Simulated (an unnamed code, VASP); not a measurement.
# One calculation of P, two programs

```
P
1.0
     3.20163    0.00000    0.00000
     0.00000   33.98561    0.00000
     0.00000    0.00000    4.51628
P
4
Direct
  0.00000 0.97026 0.59215
  0.00000 0.02974 0.40785
  0.50000 0.02974 0.09215
  0.50000 0.97026 0.90785
```

Change from the starting cell: strain -0.025 along x and y, -0.025 along z, atoms carried along.

Alike in both runs: task single point; functional PBEsol; k mesh 8 × 1 × 6; occupations gaussian, width 0.05 eV; no spin polarisation.

|  | VASP | unnamed code |
| --- | --- | --- |
| version | VASP 6.6.1 | unnamed code |
| potentials or method | VASP PAW PBE potentials, release 64 (P) | scalar-relativistic, plane waves, PAW |
| plane-wave cutoff (eV) | 520 | 420 |
| valence electrons in the cell | 20 | 20 |

|  | VASP | unnamed code | unnamed code less VASP |
| --- | --- | --- | --- |
| gap on the k mesh at the Fermi level (eV) | 0.82 | 0.80 | -0.020 |
| least direct gap on the mesh (eV) | 0.86 | 0.85 | -0.011 |
| rms of the force components (eV/Å) | 0.549 | 0.561 | +0.0122 |

VASP's potentials were made for PBE, not for PBEsol. Atom by atom the forces differ by 0.012 eV/Å (rms over components). The functional is the same, so the differences come from potentials, cutoffs and numerics.

Cost of the runs:

|  | VASP | unnamed code |
| --- | --- | --- |
| wall time | not given | 12 s |
| run on | 1 core | 1 thread |
| processor | Intel Xeon Platinum 8259CL (Skylake/Cascade Lake) | Intel Xeon at 2.7 GHz |
| launch command | `mpirun -np 1 vasp_std > vasp.out` | `dft run input.yaml --threads 1 --pin off --max-ram 2560MiB --backend cpu --events-out ev --progress --plain --runs-dir out` |

Each time is that of a single run on a shared host, so it is rough. A run may also have computed things that aren't shown. The unnamed code was a development build. These times show the scale of the cost.
